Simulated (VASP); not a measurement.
# Tl in VASP: single point with PBE

Aim: the single point of Tl with PBE.

Program: VASP 6.6.1. These are calculated values, not measurements. Logs are shortened: lines on timing, memory, paths and dates and some standing lists are left out, and cuts for length are marked.

## (1) The cell of the first run

The cell holds a sublattice, 1 atom: a = 4.236 Å, b = 4.236 Å, c = 4.234 Å, α = 90.02°, β = 90.02°, γ = 90.00°.

## (2) Single point, PBE

Input file INCAR:

```
SYSTEM = Tl
  PREC = Accurate
  ENCUT = 400
  EDIFF = 1E-6
  ISMEAR = 0
  SIGMA = 0.1
  LREAL = .False.
  LASPH = .True.
  NELM = 120
  ALGO = Normal
  ISIF = 2
  LWAVE = .False.
  LCHARG = .True.
  GGA = PE
  LELF = .True.
  LVHAR = .True.
  NBANDS = 12
  GGA_COMPAT = .False.
```

Input file KPOINTS:

```
Automatic mesh
0
Gamma
  6 6 6
  0 0 0
```

Input file POSCAR:

```
Tl
1.0
    2.9952884979     -2.9950937515      0.0000000000
    2.9952884979      2.9950937515      0.0000000000
   -0.0018581526      0.0000000000      4.2336875318
Tl
1
Direct
    0.9955163100      0.9955163100      0.9906768000
```

Potentials or basis: VASP PAW PBE potentials, release 64 (Tl_d).

Launch:

```console
$ cat potpaw_PBE.64/Tl_d/POTCAR > POTCAR
$ mpirun -np 1 vasp_std > vasp.out
```

OUTCAR:

```text
SYSTEM = Tl
   PREC = Accurate
   ENCUT = 400
   EDIFF = 1E-6
   ISMEAR = 0
   LREAL = .False.
   LASPH = .True.
   NELM = 120
   ISIF = 2
   GGA = PE

 ion  position               nearest neighbor table
   1  0.996  0.996  0.991-

  LATTYP: Found a base centered monoclinic cell.
 ALAT       =     5.9905769958
 B/A-ratio  =     0.9999349824
 C/A-ratio  =     0.7067245680
 COS(beta)  =    -0.0004388969

  Lattice vectors:

 A1 = (   2.9952884979,  -2.9950937515,   0.0000000000)
 A2 = (   2.9952884979,   2.9950937515,   0.0000000000)
 A3 = (  -0.0018581526,   0.0000000000,   4.2336875318)

Analysis of symmetry for initial positions (statically):
=====================================================================
 Subroutine PRICEL returns:
 Original cell was already a primitive cell.

 Routine SETGRP: Setting up the symmetry group for a
 base centered monoclinic supercell.

 Subroutine GETGRP returns: Found  4 space group operations
 (whereof  2 operations were pure point group operations)
 out of a pool of  4 trial point group operations.

The static configuration has the point symmetry C_1h.
 The point group associated with its full space group is C_2h.

Analysis of symmetry for dynamics (positions and initial velocities):
=====================================================================
 Subroutine PRICEL returns:
 Original cell was already a primitive cell.

 Routine SETGRP: Setting up the symmetry group for a
 base centered monoclinic supercell.

 Subroutine GETGRP returns: Found  4 space group operations
 (whereof  2 operations were pure point group operations)
 out of a pool of  4 trial point group operations.

The dynamic configuration has the point symmetry C_1h.
 The point group associated with its full space group is C_2h.

 Subroutine INISYM returns: Found  4 space group operations
 (whereof  2 operations are pure point group operations),
 and found     1 'primitive' translations

----------------------------------------------------------------------------------------

                                     Primitive cell

  volume of cell :      75.9623

  direct lattice vectors                    reciprocal lattice vectors
     2.995288498 -2.995093751  0.000000000     0.166928829 -0.166939683  0.000073265
     2.995288498  2.995093751  0.000000000     0.166928829  0.166939683  0.000073265
    -0.001858153  0.000000000  4.233687532     0.000000000  0.000000000  0.236200710

  length of vectors
     4.235839913  4.235839913  4.233687940     0.236080700  0.236080700  0.236200710

  position of ions in fractional coordinates (direct lattice)
     0.995516310  0.995516310  0.990676800

  ion indices of the primitive-cell ions
   primitive index   ion index
                 1           1

----------------------------------------------------------------------------------------

 KPOINTS: Automatic mesh

Automatic generation of k-mesh.
 Grid dimensions read from file:
 generate k-points for:    6    6    6

 Generating k-lattice:

  Cartesian coordinates                     Fractional coordinates (reciprocal lattice)
     0.027821471 -0.027823280  0.000012211     0.166666667  0.000000000  0.000000000
     0.027821471  0.027823280  0.000012211     0.000000000  0.166666667  0.000000000
     0.000000000  0.000000000  0.039366785     0.000000000  0.000000000  0.166666667

  Length of vectors
     0.039346783  0.039346783  0.039366785

  Shift w.r.t. Gamma in fractional coordinates (k-lattice)
     0.000000000  0.000000000  0.000000000

 Subroutine IBZKPT returns following result:
 ===========================================

 Found     68 irreducible k-points:

 Following reciprocal coordinates:
            Coordinates               Weight
  0.000000  0.000000  0.000000      1.000000
  0.166667  0.000000  0.000000      4.000000
  0.333333  0.000000  0.000000      4.000000
  0.500000  0.000000  0.000000      2.000000
  0.166667  0.166667  0.000000      2.000000
  0.333333  0.166667  0.000000      4.000000
[... 16 lines left out ...]
 -0.333333  0.166667  0.166667      4.000000
 -0.166667  0.166667  0.166667      4.000000
 [... further k-points ...]
   k-points           NKPTS =     68   k-points in BZ     NKDIM =     68   number of bands    NBANDS=     12
   number of dos      NEDOS =    301   number of ions     NIONS =      1
   total plane-waves  NPLWV =  21952
   dimension x,y,z NGX =    28 NGY =   28 NGZ =   28
   dimension x,y,z NGXF=    56 NGYF=   56 NGZF=   56
   ions per type =               1
   NGX,Y,Z   is equivalent  to a cutoff of  10.99, 10.99, 10.99 a.u.
   NGXF,Y,Z  is equivalent  to a cutoff of  21.98, 21.98, 21.99 a.u.
 SYSTEM =  Tl
   PREC   = accura    normal or accurate (medium, high low for compatibility)
   ISTART =      0    job   : 0-new  1-cont  2-samecut
   ICHARG =      2    charge: 1-file 2-atom 10-const
   ISPIN  =      1    spin polarized calculation?
   LNONCOLLINEAR =      F non collinear calculations
   LSORBIT =      F    spin-orbit coupling
   LASPH  =      T    aspherical Exc in radial PAW
   ENCUT  =  400.0 eV  29.40 Ry    5.42 a.u.   6.91  6.91  6.90*2*pi/ulx,y,z
   NELM   =    120;   NELMIN=  2; NELMDL= -5     # of ELM steps
   EDIFF  = 0.1E-05   stopping-criterion for ELM
   LREAL  =      F    real-space projection
   EDIFFG = 0.1E-04   stopping-criterion for IOM
   NSW    =      0    number of steps for IOM
   IBRION =     -1    ionic relax: 0-MD 1-quasi-New 2-CG
   NFREE  =      0    steps in history (QN), initial steepest desc. (CG)
   ISIF   =      2    stress and relaxation
   ISYM   =      2    0-nonsym 1-usesym 2-fastsym
   POTIM  = 0.5000    time-step for ionic-motion
   TEBEG  =    0.0;   TEEND  =   0.0 temperature during run
   PSTRESS=    0.0 pullay stress
   NELECT =      13.0000    total number of electrons
   NUPDOWN=      -1.0000    fix difference up-down
   EMIN   =  10.00;   EMAX   =-10.00  energy-range for DOS
   EFERMI =   0.00;   METHOD = LEGACY
   ISMEAR =     0;   SIGMA  =   0.10  broadening in eV -4-tet -1-fermi 0-gaus
   EFERMI_NEDOS =   21; number of points for ismear=-14 and -15
   IALGO  =     38    algorithm
   IMIX   =      4    mixing-type and parameters
     AMIX     =   0.40;   BMIX     =  1.00
     AMIX_MAG =   1.60;   BMIX_MAG =  1.00
  volume/ion in A,a.u.               =      75.96       512.62
  Fermi-wavevector in a.u.,A,eV,Ry     =   0.908915  1.717601 11.240136  0.826127
  Thomas-Fermi vector in A             =   2.032898
   LORBIT       =      0    0 simple, 1 ext, 2 COOP (PROOUT), +10 PAW based schemes
   GGA     = PE    functional components
   LHFCALC =     F    Hartree Fock is set to
   AEXX    =    0.0000 exact exchange contribution
   IVDW    =     0    specifies the selected vdW correction
   LEPSILON=     F    determine dielectric tensor
   LRPA    =     F    only Hartree local field effects (RPA)
 non-spin polarized calculation
 Gauss-broadening in eV      SIGMA  =   0.10
  energy-cutoff  :      400.00
  volume of cell :       75.96
 maximum number of plane-waves:      1407
   NGX = 13   NGY = 13   NGZ = 13

 number of electron      12.9999995 magnetization

 Free energy of the ion-electron system (eV)
  ---------------------------------------------------
  ext. energy  EPLUGINS =         0.00000000
  ---------------------------------------------------
  free energy    TOTEN  =        -1.40765048 eV

  energy without entropy =       -1.39911049  energy(sigma->0) =       -1.40338048

 E-fermi :   0.6555     XC(G=0):  -6.1424

 val. band max:        0.6168836332   @ k =   0.5000   0.0000   0.5000
 cond. band min:       0.6653610545   @ k =  -0.1667   0.3333   0.1667
 fundamental gap:      0.0484774213
 Fermi energy:         0.6555415095

 k-point     1 :       0.0000    0.0000    0.0000
  band No.  band energies     occupation
      1     -11.4198      2.00000
      2     -11.4197      2.00000
      3     -11.3260      2.00000
      4     -11.3258      2.00000
      5     -11.3258      2.00000
      6      -6.3607      2.00000
      7       3.7702      0.00000
      8       3.7703      0.00000
      9       3.7771      0.00000
     10       4.5607      0.00000
     11       7.2099      0.00000
     12       7.2146      0.00000

 k-point     2 :       0.1667    0.0000    0.0000
  band No.  band energies     occupation
      1     -11.4188      2.00000
      2     -11.4000      2.00000
      3     -11.3319      2.00000
      4     -11.3317      2.00000
      5     -11.3253      2.00000
      6      -6.2192      2.00000
      7       2.0260      0.00000
      8       3.9372      0.00000
      9       3.9440      0.00000
     10       5.4301      0.00000
     11       7.4093      0.00000
     12       8.7353      0.00000

 k-point     3 :       0.3333    0.0000    0.0000
  band No.  band energies     occupation
      1     -11.4169      2.00000
      2     -11.3609      2.00000
      3     -11.3437      2.00000
      4     -11.3435      2.00000
      5     -11.3244      2.00000
      6      -5.8826      2.00000
      7       0.2943      2.00000
      8       4.3268      0.00000
      9       4.3335      0.00000
     10       6.1918      0.00000
     11       7.9920      0.00000
     12       9.1101      0.00000

 k-point     4 :       0.5000    0.0000    0.0000
  band No.  band energies     occupation
      1     -11.4160      2.00000
      2     -11.3496      2.00000
      3     -11.3495      2.00000
      4     -11.3415      2.00000
      5     -11.3240      2.00000
      6      -5.6747      2.00000
      7      -0.4046      2.00000
      8       4.5630      0.00000
      9       4.5697      0.00000
     10       6.8951      0.00000
     11       8.0076      0.00000
     12       8.7181      0.00000

 k-point     5 :       0.1667    0.1667    0.0000
  band No.  band energies     occupation
      1     -11.4088      2.00000
      2     -11.3892      2.00000
      3     -11.3382      2.00000
      4     -11.3314      2.00000
      5     -11.3311      2.00000
      6      -6.0794      2.00000
      7       1.9919      0.00000
      8       2.5089      0.00000
      9       4.1096      0.00000
     10       6.2872      0.00000
     11       8.3174      0.00000
     12       9.2062      0.00000
[... 228 lines left out ...]
      1     -11.3868      2.00000
      2     -11.3506      2.00000
      3     -11.3499      2.00000
      4     -11.3481      2.00000
      5     -11.3364      2.00000
      6      -5.6129      2.00000
      7       0.6656      0.88640
      8       2.7523      0.00000
      9       3.1210      0.00000
     10       7.0380      0.00000
     11       8.0549      0.00000
     12       8.9396      0.00000

 k-point    22 :       0.5000    0.1667    0.1667
  band No.  band energies     occupation
      1     -11.3859      2.00000
      2     -11.3568      2.00000
      3     -11.3562      2.00000
      4     -11.3360      2.00000
      5     -11.3281      2.00000
      6      -5.4119      2.00000
      7      -0.0181      2.00000
      8       3.0544      0.00000
      9       3.4011      0.00000
     10       6.4169      0.00000
     11       7.3942      0.00000
     12       9.1625      0.00000

 k-point    23 :      -0.3333    0.1667    0.1667
  band No.  band energies     occupation
      1     -11.3868      2.00000
      2     -11.3506      2.00000
      3     -11.3499      2.00000
      4     -11.3481      2.00000
      5     -11.3364      2.00000
      6      -5.6130      2.00000
      7       0.6661      0.88166
      8       2.7527      0.00000
      9       3.1214      0.00000
     10       7.0369      0.00000
     11       8.0537      0.00000
     12       8.9388      0.00000

 k-point    24 :      -0.1667    0.1667    0.1667
  band No.  band energies     occupation
      1     -11.3885      2.00000
      2     -11.3884      2.00000
      3     -11.3380      2.00000
      4     -11.3375      2.00000
      5     -11.3374      2.00000
      6      -5.9408      2.00000
      7       2.0052      0.00000
      8       2.6872      0.00000
      9       2.6897      0.00000
     10       7.4048      0.00000
     11       9.1501      0.00000
     12       9.1541      0.00000

 [... further k-points ...]

------------------------ aborting loop because EDIFF is reached ----------------------------------------

  FORCE on cell =-STRESS in cart. coord.  units (eV):
  Direction    XX          YY          ZZ          XY          YZ          ZX
  --------------------------------------------------------------------------------------
  -------------------------------------------------------------------------------------
  Total       -1.1082514     -1.1079988     -1.1094663      0.0000000      0.0000000     -0.0001637
  in kB      -23.3749666    -23.3696382    -23.4005917      0.0000000      0.0000000     -0.0034525
  external PRESSURE =     -23.3817322 kB  Pullay stress =       0.0000000 kB

 VOLUME and BASIS-vectors are now :
 -----------------------------------------------------------------------------
  energy-cutoff  :      400.00
  volume of cell :       75.96
      direct lattice vectors                 reciprocal lattice vectors
     2.995288498 -2.995093751  0.000000000     0.166928829 -0.166939683  0.000073265
     2.995288498  2.995093751  0.000000000     0.166928829  0.166939683  0.000073265
    -0.001858153  0.000000000  4.233687532     0.000000000  0.000000000  0.236200710

 POSITION                                       TOTAL-FORCE (eV/Angst)
 -----------------------------------------------------------------------------------
      5.96188      0.00000      4.19422        -0.000000      0.000000      0.000000
 -----------------------------------------------------------------------------------
    total drift:                               -0.000077      0.000000     -0.000002

  FREE ENERGIE OF THE ION-ELECTRON SYSTEM (eV)
  ---------------------------------------------------
  free  energy   TOTEN  =        -1.4076504841 eV

  energy  without entropy=       -1.3991104859  energy(sigma->0) =       -1.40338048
```

Wall time 26 s (1 thread of Intel Xeon 8259CL, shared host); peak memory 0.18 GiB.

Results:

| Property | Result |
| --- | --- |
| Free energy | -1.4077 eV |
| Pressure | -2.3 GPa |
| Band gap on the k mesh | zero (an odd number of electrons rules out a gap without spin polarisation) |

Caveat: spin-orbit coupling is left out, which moves the levels of the heavy elements.
